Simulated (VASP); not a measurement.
# Si24H11NF4: single point with PBE+D3(BJ)

The system is Si24H11NF4, a slab with vacuum.

```
Si H F N
1.0
     7.66719    0.00000    0.00000
     0.00000    7.66719    0.00000
     0.00000    0.00000   27.50548
Si H F N
24 11 4 1
Direct
  0.50000 0.25000 0.32108
  0.50000 0.75000 0.32108
  0.00000 0.25000 0.32108
  0.00000 0.75000 0.32108
  0.50000 0.50000 0.37035
  0.50000 0.00000 0.37035
  0.00000 0.50000 0.37035
  0.00000 0.00000 0.37035
  0.75000 0.50000 0.41963
  0.75000 0.00000 0.41963
  0.25000 0.50000 0.41963
  0.25000 0.00000 0.41963
  0.75003 0.75017 0.46749
  0.75000 0.24998 0.46626
  0.25004 0.75032 0.47128
  0.25003 0.24989 0.47021
  0.99312 0.75038 0.51961
  0.99309 0.24810 0.51748
  0.50695 0.75040 0.51961
  0.50695 0.24809 0.51750
  0.90873 0.00174 0.56272
  0.90895 0.49656 0.56122
  0.59134 0.00170 0.56274
  0.59101 0.49660 0.56124
  0.35098 0.25002 0.28713
  0.35125 0.75001 0.28704
  0.84999 0.25012 0.28751
  0.85011 0.75004 0.28746
  0.64980 0.25012 0.28743
  0.64993 0.75004 0.28747
  0.14879 0.25003 0.28706
  0.14879 0.75002 0.28705
  0.85691 0.70188 0.65463
  0.75098 0.88606 0.66290
  0.64234 0.70324 0.65505
  0.99633 0.02125 0.61644
  0.98561 0.48525 0.61661
  0.50366 0.02144 0.61644
  0.51422 0.48505 0.61660
  0.74977 0.77136 0.64410
```

| Item | Value |
| --- | --- |
| Program | VASP 6.6.1 |
| Task | single point |
| Functional | PBE |
| Dispersion | D3(BJ) |
| Potentials or basis | VASP PAW PBE potentials, release 64 (Si, H, F, N) |
| Cutoff | 520 eV |
| k mesh | 2 × 2 × 1 |
| Occupations | gaussian, width 0.05 eV |
| Spin | no spin polarisation |
| Dipole correction | yes |
| Further INCAR settings | LREAL = Auto; ALGO = Normal; EDIFF = 1e-06; NBANDS = 96; NELMDL = -8 |

```
Largest force              : 0.494 eV/Å
Band gap on the k mesh     : 1.02 eV (least direct gap 1.19 eV)
Dispersion energy per atom : -0.163 eV
```

Forces on the atoms (eV/Å):
```
Si  -0.067 -0.002  0.172
Si  -0.072  0.002  0.152
Si   0.063 -0.002  0.171
Si   0.074  0.002  0.152
Si   0.047  0.042 -0.127
Si   0.045 -0.042 -0.129
Si  -0.045  0.042 -0.128
Si  -0.043 -0.042 -0.129
Si   0.000  0.091 -0.467
Si   0.000 -0.080 -0.487
Si   0.000  0.066  0.415
Si   0.000 -0.051  0.385
Si   0.000  0.003 -0.005
Si  -0.001 -0.001 -0.004
Si   0.000 -0.002  0.000
Si   0.001 -0.001  0.001
Si  -0.007 -0.003 -0.003
Si  -0.002 -0.004 -0.001
Si   0.007 -0.003  0.000
Si   0.003 -0.004 -0.003
Si  -0.083 -0.025 -0.179
Si  -0.071  0.007 -0.191
Si   0.082 -0.024 -0.178
Si   0.069  0.005 -0.191
H    0.008  0.000  0.008
H    0.007 -0.001  0.007
H    0.006  0.000  0.010
H    0.006 -0.001  0.009
H   -0.006  0.000  0.009
H   -0.006 -0.001  0.010
H   -0.007  0.000  0.007
H   -0.007 -0.001  0.007
H    0.003  0.007 -0.013
H    0.000 -0.005 -0.028
H   -0.008  0.003 -0.019
F    0.073  0.022  0.170
F    0.065 -0.009  0.180
F   -0.073  0.023  0.171
F   -0.063 -0.007  0.179
N    0.005 -0.004  0.067
```

Levels at points of the mesh, in eV from the valence-band top:
| k point | band 68 | band 69 | band 70 | band 71 | band 72 | band 73 |
| --- | --- | --- | --- | --- | --- | --- |
| (0.00, 0.00, 0.00) | -0.47 | -0.39 | -0.17 | 1.02 | 1.36 | 1.38 |
| (0.50, 0.00, 0.00) | -0.76 | -0.25 | 0.00 | 1.26 | 1.96 | 1.98 |
| (0.00, 0.50, 0.00) | -0.83 | -0.49 | -0.47 | 1.82 | 1.92 | 2.01 |
| (0.50, 0.50, 0.00) | -1.20 | -0.87 | -0.70 | 2.11 | 2.18 | 2.19 |

It took 52 min on 1 thread of Intel Xeon 8259CL (shared host), peak memory 1.6 GiB.
